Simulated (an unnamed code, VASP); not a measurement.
WS2: VASP beside the unnamed code

Contents of INCAR:

```
ALGO     = Normal         # electronic algorithm
EDIFF    = 1E-6           # SCF threshold, eV
EDIFFG   = -0.01          # ionic threshold
ENCUT    = 600            # plane-wave cutoff, eV
GGA      = PS             # functional
IBRION   = 2              # ionic algorithm
ISIF     = 3              # what is computed and relaxed
ISMEAR   = -1             # smearing method
IVDW     = 13             # dispersion correction
LASPH    = True           # aspherical terms in the spheres
LCHARG   = False          # write CHGCAR
LREAL    = False          # projectors in reciprocal space
LWAVE    = False          # write WAVECAR
NELM     = 80             # most SCF steps
NSW      = 60             # ionic steps
PREC     = Accurate       # precision mode
SIGMA    = 0.05           # smearing width, eV
```

The input KPOINTS:

```
k-points
0
Gamma
  10 10 1
```

Contents of POSCAR:

```
WS2
1.0
    3.1831225544      0.0000000000      0.0000000000
   -1.5915612772      2.7566649955      0.0000000000
    0.0000000000      0.0000000000     35.1805582101
W S
4 8
Direct
    0.3333333333      0.6666666667      0.5923166100
    0.3333333333      0.6666666667      0.2234000000
    0.6666666667      0.3333333333      0.7766000000
    0.6666666667      0.3333333333      0.4076833900
    0.3333333333      0.6666666667      0.8211496400
    0.3333333333      0.6666666667      0.4520236900
    0.6666666667      0.3333333333      0.6366210700
    0.6666666667      0.3333333333      0.2677418400
    0.3333333333      0.6666666667      0.7322581600
    0.3333333333      0.6666666667      0.3633789300
    0.6666666667      0.3333333333      0.5479763100
    0.6666666667      0.3333333333      0.1788503600
```

File input.yaml:

```yaml
crystal:
  lattice:
    - [3.1831225544, 0.0, 0.0]
    - [-1.5915612772, 2.7566649955, 0.0]
    - [0.0, 0.0, 35.1805582101]
  atoms:
    - { symbol: W, position: [0.3333333333, 0.6666666667, 0.59231661] }
    - { symbol: W, position: [0.3333333333, 0.6666666667, 0.2234] }
    - { symbol: W, position: [0.6666666667, 0.3333333333, 0.7766] }
    - { symbol: W, position: [0.6666666667, 0.3333333333, 0.40768339] }
    - { symbol: S, position: [0.3333333333, 0.6666666667, 0.82114964] }
    - { symbol: S, position: [0.3333333333, 0.6666666667, 0.45202369] }
    - { symbol: S, position: [0.6666666667, 0.3333333333, 0.63662107] }
    - { symbol: S, position: [0.6666666667, 0.3333333333, 0.26774184] }
    - { symbol: S, position: [0.3333333333, 0.6666666667, 0.73225816] }
    - { symbol: S, position: [0.3333333333, 0.6666666667, 0.36337893] }
    - { symbol: S, position: [0.6666666667, 0.3333333333, 0.54797631] }
    - { symbol: S, position: [0.6666666667, 0.3333333333, 0.17885036] }
hamiltonian:
  xc: pbesol
  pseudopotentials: { kind: paw }
  dispersion: d4
kpoints:
  mp_grid: { grid: [10, 10, 1] }
scf:
  occupations: { method: fermi_dirac, width: 0.05 }
output:
  forces: true
  stress: true
  eigenvalues: true
relax:
  f_tol: 0.01
  max_steps: 40
  cell: { stress_tol: 0.05 }
```

Alike in both runs: task relaxation of cell and atoms; functional PBEsol; dispersion D4; k mesh 10 × 10 × 1; occupations fermi-dirac, width 0.05 eV; no spin polarisation.

```csv
,VASP,unnamed code
version,VASP 6.6.1,unnamed code
potentials or method,"VASP PAW PBE potentials, release 64 (W_sv, S)",unnamed-code PAW
plane-wave cutoff (eV),600,420
valence electrons in the cell,104,104
```

```csv
,VASP,unnamed code,unnamed code less VASP
"gap on the k mesh at the Fermi level, each at its own relaxed structure (eV)",1.03,1.01,-0.026
relaxed volume (Å³/atom),23.08,23.16,+0.074
relaxed length of the cell vector where the two differ most in proportion (Å),32.666,32.806,+0.1408
```

VASP's potentials were made for PBE, not for PBEsol.

Neither program's run includes spin-orbit coupling. Noted on the unnamed code's run: the plane-wave basis is chosen anew once the cell has moved, so the energies of steps on either side of that aren't comparable.

Run times:

- unnamed code: 33 s of wall time on 4 threads of an Intel Xeon Platinum 8375C (Ice Lake), started by `dft run input.yaml --threads 4 --pin off --max-ram 11264MiB --backend cpu --events-out ev --progress --plain --runs-dir out`.

Each time is that of a single run on a host shared with other jobs, which can slow it. The unnamed code's time covers its whole relaxation, of 6 steps. The unnamed code was a development build. These times show the scale of the cost.
